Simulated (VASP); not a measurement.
The system is BaS.

```
Ba S
1.0
     0.00000    3.21191    3.21191
     3.21191    0.00000    3.21191
     3.21191    3.21191    0.00000
Ba S
1 1
Direct
  0.00000 0.00000 0.00000
  0.50000 0.50000 0.50000
```

Program: VASP 6.6.1. Alike in all runs: task single point; potentials or basis VASP PAW PBE potentials, release 64 (Ba_sv, S); no spin polarisation; cell as given; cutoff (eV) 520; smearing gaussian 0.01 eV.

**Question.** Order these runs on this cell by their band gap on the k mesh, lowest first.
A. level PBEsol; k mesh 6 × 6 × 6
B. level PBE-based screened hybrid with 15 % exact exchange; k mesh 4 × 4 × 4; grid for exact exchange (PRECFOCK) Normal; share of exact exchange 0.15; screening parameter 0.3 1/Å
C. level PBEsol; k mesh 6 × 6 × 6, shifted
D. level PBE-based screened hybrid with 50 % exact exchange; k mesh 4 × 4 × 4; grid for exact exchange (PRECFOCK) Normal; share of exact exchange 0.5; screening parameter 0.3 1/Å

**Answer.** A (2.01 eV), C (2.29 eV), B (2.55 eV), D (3.59 eV).

Caveats: some runs use coarse meshes; spin-orbit coupling is left out, which moves the levels of the heavy elements; a shifted mesh leaves out Γ, where band edges can lie (at least some runs).

A k mesh can miss the band edges.

Run times: 4 timed runs behind this (inputs of 2 atoms) took 17 s to 10 min of wall time each, on one MPI rank of AMD EPYC 7R13 (Zen 3) or virtual AMD Turin. Launch command: `mpirun -np 1 vasp_std > vasp.out`. The hosts were shared with other jobs, which can slow a run.
